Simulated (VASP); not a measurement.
Input of a VASP 6.6.1 run:

Contents of INCAR:

```
PREC = Accurate
ENCUT = 500
EDIFF = 1E-6
ISMEAR = 0
SIGMA = 0.01
LREAL = F
LASPH = T
NELM = 120
ALGO = Normal
ISIF = 2
LWAVE = F
LCHARG = T
GGA = PE
LELF = T
LVHAR = T
NBANDS = 16
GGA_COMPAT = F
```

File KPOINTS:

```
regular mesh
0
Gamma
  4 4 4
```

POSCAR

```
GaAs
1.0
    0.0000000000      2.8330831934      2.8330831934
    2.8330831934      0.0000000000      2.8330831934
    2.8330831934      2.8330831934      0.0000000000
Ga As
1 1
Direct
    0.0000000000      0.0000000000      0.0000000000
    0.2500000000      0.2500000000      0.2500000000
```

Potentials or basis: VASP PAW PBE potentials, release 64 (Ga_d, As).

Command:

```console
$ cat potpaw_PBE.64/Ga_d/POTCAR potpaw_PBE.64/As/POTCAR > POTCAR
$ mpirun -np 1 vasp_std > vasp.out
```

(1) Estimate the band gap on the k mesh.

(2) Estimate the pressure.

Answers

(1) 0.46 eV.

(2) 3.2 GPa.

Caveat: the k points lie up to 0.48 Å⁻¹ apart; semilocal functionals underestimate gaps, and a narrow one can read as zero.

The PBE single point behind this (2 atoms in its input) took 16 s on one MPI rank of Intel Xeon 8481C. The host was shared, so the time is rough.
